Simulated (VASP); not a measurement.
# Ag (R-3m) in VASP: notebook

Ag is run at these levels: PBEsol; tasks: single point, relaxation of cell and atoms.

Program: VASP 6.6.1. These are calculated values, not measurements. Logs are shortened: lines on timing, memory, paths and dates and some standing lists are left out, and cuts for length are marked.

**1. The cell of the first run**

It takes space group R-3m (No. 166, trigonal). Conventional cell: a = 3.103 Å, b = 3.103 Å, c = 6.011 Å, α = 90.00°, β = 90.00°, γ = 120.00°. Within 3.5 Å of Ag (site symmetry -3m) lie 12 Ag at 2.69 to 3.10 Å.

**2. Single point, PBEsol**

Contents of INCAR:

```
SYSTEM = Ag
  PREC = Accurate
  ENCUT = 500
  EDIFF = 1E-6
  ISMEAR = 0
  SIGMA = 0.1
  LREAL = .False.
  LASPH = .True.
  NELM = 120
  ALGO = Normal
  ISIF = 2
  LWAVE = .False.
  LCHARG = .True.
  GGA = PS
  LELF = .True.
  LVHAR = .True.
  NBANDS = 12
  GGA_COMPAT = .False.
```

Contents of KPOINTS:

```
regular mesh
0
Gamma
  9 9 9
  0 0 0
```

Contents of POSCAR:

```
Ag
1.0
    1.5515052915      0.8957619977      2.0035039937
   -1.5515052915      0.8957619977      2.0035039937
    0.0000000000     -1.7915239954      2.0035039937
Ag
1
Direct
    0.0000000000      0.0000000000      0.0000000000
```

Potentials or basis: VASP PAW PBE potentials, release 64 (Ag).

Run with:

```console
$ cat potpaw_PBE.64/Ag/POTCAR > POTCAR
$ mpirun -np 1 vasp_std > vasp.out
```

OUTCAR:

```text
SYSTEM = Ag
   PREC = Accurate
   ENCUT = 500
   EDIFF = 1E-6
   ISMEAR = 0
   LREAL = .False.
   LASPH = .True.
   NELM = 120
   ISIF = 2
   GGA = PS

 ion  position               nearest neighbor table
   1  0.000  0.000  0.000-

  LATTYP: Found a trigonal (rhomboedric) cell.
 ALAT       =     2.6876730603
 COS(alpha) =     0.3335253405

  Lattice vectors:

 A1 = (   1.5515052915,   0.8957619977,   2.0035039937)
 A2 = (  -1.5515052915,   0.8957619977,   2.0035039937)
 A3 = (   0.0000000000,  -1.7915239954,   2.0035039937)

Analysis of symmetry for initial positions (statically):
=====================================================================
 Subroutine PRICEL returns:
 Original cell was already a primitive cell.

 Routine SETGRP: Setting up the symmetry group for a
 trigonal (rhombohedral) supercell.

 Subroutine GETGRP returns: Found 12 space group operations
 (whereof 12 operations were pure point group operations)
 out of a pool of 12 trial point group operations.

The static configuration has the point symmetry D_3d.

Analysis of symmetry for dynamics (positions and initial velocities):
=====================================================================
 Subroutine PRICEL returns:
 Original cell was already a primitive cell.

 Routine SETGRP: Setting up the symmetry group for a
 trigonal (rhombohedral) supercell.

 Subroutine GETGRP returns: Found 12 space group operations
 (whereof 12 operations were pure point group operations)
 out of a pool of 12 trial point group operations.

The dynamic configuration has the point symmetry D_3d.

 Subroutine INISYM returns: Found 12 space group operations
 (whereof 12 operations are pure point group operations),
 and found     1 'primitive' translations

----------------------------------------------------------------------------------------

                                     Primitive cell

  volume of cell :      16.7066

  direct lattice vectors                    reciprocal lattice vectors
     1.551505292  0.895761998  2.003503994     0.322267673  0.186061328  0.166375178
    -1.551505292  0.895761998  2.003503994    -0.322267673  0.186061328  0.166375178
     0.000000000 -1.791523995  2.003503994     0.000000000 -0.372122656  0.166375178

  length of vectors
     2.687673060  2.687673060  2.687673060     0.407622338  0.407622338  0.407622338

  position of ions in fractional coordinates (direct lattice)
     0.000000000  0.000000000  0.000000000

  ion indices of the primitive-cell ions
   primitive index   ion index
                 1           1

----------------------------------------------------------------------------------------

 KPOINTS: regular mesh

Automatic generation of k-mesh.
 Grid dimensions read from file:
 generate k-points for:    9    9    9

 Generating k-lattice:

  Cartesian coordinates                     Fractional coordinates (reciprocal lattice)
     0.035807519  0.020673481  0.018486131     0.111111111  0.000000000  0.000000000
    -0.035807519  0.020673481  0.018486131     0.000000000  0.111111111  0.000000000
     0.000000000 -0.041346962  0.018486131     0.000000000  0.000000000  0.111111111

  Length of vectors
     0.045291371  0.045291371  0.045291371

  Shift w.r.t. Gamma in fractional coordinates (k-lattice)
     0.000000000  0.000000000  0.000000000

 Subroutine IBZKPT returns following result:
 ===========================================

 Found     85 irreducible k-points:

 Following reciprocal coordinates:
            Coordinates               Weight
  0.000000  0.000000  0.000000      1.000000
  0.111111 -0.000000 -0.000000      6.000000
  0.222222  0.000000  0.000000      6.000000
  0.333333 -0.000000 -0.000000      6.000000
  0.444444  0.000000  0.000000      6.000000
  0.111111  0.111111 -0.000000      6.000000
[... 16 lines left out ...]
 -0.333333  0.333333  0.000000      6.000000
  0.444444  0.444444  0.000000      6.000000
 [... further k-points ...]
   k-points           NKPTS =     85   k-points in BZ     NKDIM =     85   number of bands    NBANDS=     12
   number of dos      NEDOS =    301   number of ions     NIONS =      1
   total plane-waves  NPLWV =   8000
   dimension x,y,z NGX =    20 NGY =   20 NGZ =   20
   dimension x,y,z NGXF=    40 NGYF=   40 NGZF=   40
   ions per type =               1
   NGX,Y,Z   is equivalent  to a cutoff of  12.37, 12.37, 12.37 a.u.
   NGXF,Y,Z  is equivalent  to a cutoff of  24.74, 24.74, 24.74 a.u.
 SYSTEM =  Ag
   PREC   = accura    normal or accurate (medium, high low for compatibility)
   ISTART =      0    job   : 0-new  1-cont  2-samecut
   ICHARG =      2    charge: 1-file 2-atom 10-const
   ISPIN  =      1    spin polarized calculation?
   LNONCOLLINEAR =      F non collinear calculations
   LSORBIT =      F    spin-orbit coupling
   LASPH  =      T    aspherical Exc in radial PAW
   ENCUT  =  500.0 eV  36.75 Ry    6.06 a.u.   4.90  4.90  4.90*2*pi/ulx,y,z
   NELM   =    120;   NELMIN=  2; NELMDL= -5     # of ELM steps
   EDIFF  = 0.1E-05   stopping-criterion for ELM
   LREAL  =      F    real-space projection
   EDIFFG = 0.1E-04   stopping-criterion for IOM
   NSW    =      0    number of steps for IOM
   IBRION =     -1    ionic relax: 0-MD 1-quasi-New 2-CG
   NFREE  =      0    steps in history (QN), initial steepest desc. (CG)
   ISIF   =      2    stress and relaxation
   ISYM   =      2    0-nonsym 1-usesym 2-fastsym
   POTIM  = 0.5000    time-step for ionic-motion
   TEBEG  =    0.0;   TEEND  =   0.0 temperature during run
   PSTRESS=    0.0 pullay stress
   NELECT =      11.0000    total number of electrons
   NUPDOWN=      -1.0000    fix difference up-down
   EMIN   =  10.00;   EMAX   =-10.00  energy-range for DOS
   EFERMI =   0.00;   METHOD = LEGACY
   ISMEAR =     0;   SIGMA  =   0.10  broadening in eV -4-tet -1-fermi 0-gaus
   EFERMI_NEDOS =   21; number of points for ismear=-14 and -15
   IALGO  =     38    algorithm
   IMIX   =      4    mixing-type and parameters
     AMIX     =   0.40;   BMIX     =  1.00
     AMIX_MAG =   1.60;   BMIX_MAG =  1.00
  volume/ion in A,a.u.               =      16.71       112.74
  Fermi-wavevector in a.u.,A,eV,Ry     =   1.424218  2.691383 27.598033  2.028398
  Thomas-Fermi vector in A             =   2.544733
   LORBIT       =      0    0 simple, 1 ext, 2 COOP (PROOUT), +10 PAW based schemes
   GGA     = PS    functional components
   LHFCALC =     F    Hartree Fock is set to
   AEXX    =    0.0000 exact exchange contribution
   IVDW    =     0    specifies the selected vdW correction
   LEPSILON=     F    determine dielectric tensor
   LRPA    =     F    only Hartree local field effects (RPA)
 non-spin polarized calculation
 Gauss-broadening in eV      SIGMA  =   0.10
  energy-cutoff  :      500.00
  volume of cell :       16.71
 maximum number of plane-waves:       435
   NGX =  9   NGY =  9   NGZ =  9

 number of electron      11.0000006 magnetization

 Free energy of the ion-electron system (eV)
  ---------------------------------------------------
  ext. energy  EPLUGINS =         0.00000000
  ---------------------------------------------------
  free energy    TOTEN  =        -3.14702622 eV

  energy without entropy =       -3.14612789  energy(sigma->0) =       -3.14657706

 E-fermi :   8.3247     XC(G=0): -12.5039

 val. band max:        8.2420015732   @ k =  -0.2222   0.3333   0.1111
 cond. band min:       8.5270451148   @ k =   0.4444   0.3333   0.0000
 fundamental gap:      0.2850435416
 Fermi energy:         8.3247325087

 k-point     1 :       0.0000    0.0000    0.0000
  band No.  band energies     occupation
      1       0.5499      2.00000
      2       2.7749      2.00000
      3       2.7749      2.00000
      4       4.7571      2.00000
      5       5.0644      2.00000
      6       5.0644      2.00000
      7      23.7880      0.00000
      8      26.0588      0.00000
      9      26.0588      0.00000
     10      32.2167      0.00000
     11      32.2242      0.00000
     12      32.2242      0.00000

 k-point     2 :       0.1111   -0.0000   -0.0000
  band No.  band energies     occupation
      1       0.8912      2.00000
      2       2.8069      2.00000
      3       2.8759      2.00000
      4       4.7599      2.00000
      5       5.0028      2.00000
      6       5.0406      2.00000
      7      22.9967      0.00000
      8      24.8076      0.00000
      9      26.4622      0.00000
     10      31.5794      0.00000
     11      31.7453      0.00000
     12      33.7980      0.00000

 k-point     3 :       0.2222    0.0000    0.0000
  band No.  band energies     occupation
      1       1.6324      2.00000
      2       2.8498      2.00000
      3       3.3536      2.00000
      4       4.8036      2.00000
      5       4.9069      2.00000
      6       5.0488      2.00000
      7      19.3087      0.00000
      8      25.0104      0.00000
      9      27.1998      0.00000
     10      30.5380      0.00000
     11      31.1909      0.00000
     12      33.1305      0.00000

 k-point     4 :       0.3333   -0.0000   -0.0000
  band No.  band energies     occupation
      1       1.9536      2.00000
      2       2.8232      2.00000
      3       4.7607      2.00000
      4       4.8525      2.00000
      5       4.9108      2.00000
      6       5.3169      2.00000
      7      15.3898      0.00000
      8      24.8863      0.00000
      9      26.8646      0.00000
     10      31.0135      0.00000
     11      31.5204      0.00000
     12      31.8604      0.00000

 k-point     5 :       0.4444    0.0000    0.0000
  band No.  band energies     occupation
      1       1.9474      2.00000
      2       2.7638      2.00000
      3       4.7328      2.00000
      4       4.9766      2.00000
      5       5.5394      2.00000
      6       7.0064      2.00000
      7      12.1339      0.00000
      8      24.5031      0.00000
      9      26.1717      0.00000
     10      30.8153      0.00000
     11      31.9946      0.00000
     12      32.0804      0.00000
[... 228 lines left out ...]
      1       2.1463      2.00000
      2       2.3453      2.00000
      3       4.9728      2.00000
      4       5.1953      2.00000
      5       5.5245      2.00000
      6       8.5270      0.00422
      7      16.0683      0.00000
      8      19.0065      0.00000
      9      23.6152      0.00000
     10      25.0534      0.00000
     11      29.2853      0.00000
     12      35.8542      0.00000

 k-point    22 :      -0.4444    0.3333    0.0000
  band No.  band energies     occupation
      1       2.2059      2.00000
      2       2.5221      2.00000
      3       4.6821      2.00000
      4       5.1273      2.00000
      5       5.4427      2.00000
      6      11.3559      0.00000
      7      12.8652      0.00000
      8      17.1978      0.00000
      9      24.2042      0.00000
     10      27.5925      0.00000
     11      29.3907      0.00000
     12      35.2878      0.00000

 k-point    23 :      -0.3333    0.3333    0.0000
  band No.  band energies     occupation
      1       2.3704      2.00000
      2       2.9426      2.00000
      3       4.1416      2.00000
      4       4.9897      2.00000
      5       5.1948      2.00000
      6      10.1287      0.00000
      7      14.1879      0.00000
      8      16.3886      0.00000
      9      25.7371      0.00000
     10      27.8559      0.00000
     11      32.3803      0.00000
     12      34.1809      0.00000

 k-point    24 :       0.4444    0.4444    0.0000
  band No.  band energies     occupation
      1       1.9680      2.00000
      2       2.0735      2.00000
      3       5.2118      2.00000
      4       5.4648      2.00000
      5       6.0902      2.00000
      6       9.4984      0.00000
      7      16.7634      0.00000
      8      16.8544      0.00000
      9      22.8699      0.00000
     10      23.3552      0.00000
     11      29.3959      0.00000
     12      36.4502      0.00000

 [... further k-points ...]

------------------------ aborting loop because EDIFF is reached ----------------------------------------

  FORCE on cell =-STRESS in cart. coord.  units (eV):
  Direction    XX          YY          ZZ          XY          YZ          ZX
  --------------------------------------------------------------------------------------
  -------------------------------------------------------------------------------------
  Total       -0.0345959     -0.0345959      1.8118820      0.0000000      0.0000000      0.0000000
  in kB       -3.3177789     -3.3177789    173.7613327      0.0000000      0.0000000      0.0000000
  external PRESSURE =      55.7085916 kB  Pullay stress =       0.0000000 kB

 VOLUME and BASIS-vectors are now :
 -----------------------------------------------------------------------------
  energy-cutoff  :      500.00
  volume of cell :       16.71
      direct lattice vectors                 reciprocal lattice vectors
     1.551505292  0.895761998  2.003503994     0.322267673  0.186061328  0.166375178
    -1.551505292  0.895761998  2.003503994    -0.322267673  0.186061328  0.166375178
     0.000000000 -1.791523995  2.003503994     0.000000000 -0.372122656  0.166375178

 POSITION                                       TOTAL-FORCE (eV/Angst)
 -----------------------------------------------------------------------------------
      0.00000      0.00000      0.00000         0.000000      0.000000     -0.000000
 -----------------------------------------------------------------------------------
    total drift:                               -0.000000      0.000000      0.000000

  FREE ENERGIE OF THE ION-ELECTRON SYSTEM (eV)
  ---------------------------------------------------
  free  energy   TOTEN  =        -3.1470262192 eV

  energy  without entropy=       -3.1461278914  energy(sigma->0) =       -3.14657706
```

Wall time 16 s (1 thread of Intel Xeon 8259CL, shared host); peak memory 0.13 GiB.

Results:

| Item | Value |
| --- | --- |
| Free energy | -3.1470 eV |
| Pressure | 5.6 GPa |

Caveat: the PAW data sets were made with another functional, which shifts forces and pressure a little.

**3. Single point, PBEsol**

Contents of INCAR:

```
PREC     = Accurate       # precision mode
ENCUT    = 500            # plane-wave cutoff, eV
EDIFF    = 1E-6           # SCF threshold, eV
ISMEAR   = 0              # smearing method
SIGMA    = 0.1            # smearing width, eV
LREAL    = F              # projectors in reciprocal space
LASPH    = T              # aspherical terms in the spheres
NELM     = 120            # most SCF steps
ALGO     = Normal         # electronic algorithm
ISIF     = 2              # what is computed and relaxed
LWAVE    = F              # write WAVECAR
LCHARG   = F              # write CHGCAR
GGA      = PS             # functional
NBANDS   = 18             # bands
GGA_COMPAT= F
```

Contents of KPOINTS:

```
Automatic mesh
0
Gamma
  6 6 6
```

Contents of POSCAR:

```
Ag
1.0
    1.7811574777      1.0283517492      3.3029429939
   -1.7811574777      1.0283517492      3.3029429939
    0.0000000000     -2.0567034984      3.3029429939
Ag
2
Direct
    0.2275400000      0.2275400000      0.2275400000
    0.7724600000      0.7724600000      0.7724600000
```

Potentials or basis: VASP PAW PBE potentials, release 64 (Ag).

Run with:

```console
$ cat potpaw_PBE.64/Ag/POTCAR > POTCAR
$ mpirun -np 1 vasp_std > vasp.out
```

It took 34 s on 1 thread of Intel Xeon 8259CL, shared host; peak memory 0.16 GiB.

Results (log left out):

| Property | Result |
| --- | --- |
| Free energy | -4.8822 eV |
| Pressure | 19.6 GPa |
| Largest force | 4.235 eV/Å |
| Band gap on the k mesh | zero (band 11 reaches 7.81 eV, above the bottom of band 12 at 5.75 eV) |

Forces on the atoms (eV/Å):
```
Ag   0.000  0.000  4.235
Ag   0.000  0.000 -4.235
```

Stress tensor (GPa, compression positive):
```
21.71  0.00  0.00
 0.00 21.71  0.00
 0.00  0.00 15.36
```

Levels at points of the mesh, in eV from the Fermi level:
| k point | band 7 | band 8 | band 9 | band 10 | band 11 | band 12 | band 13 | band 14 | band 15 | band 16 |
| --- | --- | --- | --- | --- | --- | --- | --- | --- | --- | --- |
| (0.00, 0.00, 0.00) | -3.43 | -2.86 | -2.86 | -2.02 | -2.02 | 7.73 | 10.36 | 10.36 | 10.70 | 11.68 |
| (0.50, 0.00, 0.00) | -4.47 | -4.25 | -3.21 | -3.17 | -1.28 | -1.00 | 7.63 | 9.55 | 10.69 | 11.62 |
| (0.50, 0.50, 0.00) | -4.08 | -4.05 | -2.97 | -2.09 | -1.11 | 1.77 | 3.60 | 4.77 | 7.57 | 10.55 |
| (0.50, 0.50, 0.50) | -3.47 | -3.47 | -3.33 | -3.33 | -2.49 | -1.82 | 11.54 | 11.54 | 12.31 | 12.47 |

Caveat: the PAW data sets were made with another functional, which shifts forces and pressure a little.

**4. Relaxation of cell and atoms, PBEsol**

Contents of INCAR:

```
SYSTEM = Ag
ALGO = Normal
EDIFF = 1E-7
EDIFFG = -0.04
ENCUT = 500
GGA = PS
GGA_COMPAT = .FALSE.
IBRION = 2
ISIF = 3
ISMEAR = 0
LASPH = .TRUE.
LCHARG = .FALSE.
LREAL = .FALSE.
LWAVE = .FALSE.
NELM = 120
NELMIN = 4
NSW = 90
PREC = Accurate
SIGMA = 0.1
```

Contents of KPOINTS:

```
k-points
0
G
  9 9 9
  0 0 0
```

Contents of POSCAR:

```
Ag
1.0
    1.5515052915      0.8957619977      2.0035039937
   -1.5515052915      0.8957619977      2.0035039937
    0.0000000000     -1.7915239954      2.0035039937
Ag
1
Direct
    0.0000000000      0.0000000000      0.0000000000
```

Run with:

```console
$ cat potpaw_PBE.64/Ag/POTCAR > POTCAR
$ mpirun -np 1 vasp_std > vasp.out
```

Run time: 93 s. Hardware: 1 thread of Intel Xeon 8259CL, shared host; peak memory 0.14 GiB.

It converged, with:

| Property | Result |
| --- | --- |
| Free energy | -3.3286 eV |
| Relaxed volume | 16.59 Å³/atom |
| Relaxed cell | a = 2.861 Å, b = 2.861 Å, c = 2.861 Å, α = 60.07°, β = 60.07°, γ = 60.07° |
| Space group after relaxing (to 0.05 Å) | Fm-3m (No. 225) |
| Energy gained by relaxing | 181.6 meV/atom |
| Ionic steps | 8 |
| Pressure after relaxing | 0.0 GPa |

The path:
```
step  energy change (eV)  largest force (eV/Å)  pressure (GPa)  volume (Å³)
   1              0.0000                0.0000            5.58        16.71
   2             -0.0708                0.0000           -5.74        18.11
   3             -0.0710                0.0000           -6.42        18.23
   4             -0.1584                0.0000           -4.99        17.45
   5             -0.1768                0.0000           -3.16        17.06
   6             -0.1781                0.0000           -2.44        16.95
   7             -0.1806                0.0000            1.36        16.41
   8             -0.1816                0.0000           -0.01        16.59
```

Final structure:
```
CELL_PARAMETERS angstrom
1.43220 0.82688 2.33509
-1.43220 0.82688 2.33509
0.00000 -1.65376 2.33509
ATOMIC_POSITIONS crystal
Ag 0.00000 0.00000 0.00000
```

Levels at points of the mesh, in eV from the Fermi level:
```csv
k point,band 3,band 4,band 5,band 6,band 7,band 8,band 9
"(0.00, 0.00, 0.00)",-5.16,-5.14,-4.05,-4.05,15.76,19.48,19.53
```

Caveat: the PAW data sets were made with another functional, which shifts forces and pressure a little.

**5. The runs side by side**

```tsv
task	cell	k mesh	gap on the mesh (eV)	pressure (GPa)
single point	a = 2.688 Å, angles 70.5°, 1 atom	9 × 9 × 9	none	5.6
single point	a = 3.891 Å, angles 54.5°, 2 atoms	6 × 6 × 6	none	19.6
relaxation of cell and atoms	relaxed from a = 2.688 Å, angles 70.5°, 1 atom	9 × 9 × 9	none	0.0
```

Alike in all rows: level PBEsol; potentials or basis VASP PAW PBE potentials, release 64 (Ag); no spin polarisation; cutoff (eV) 500; smearing gaussian 0.1 eV.

Caveats: the PAW data sets were made with another functional, which shifts forces and pressure a little.

Total energies depend on the potentials used, so only differences within one code and one set of settings carry meaning.
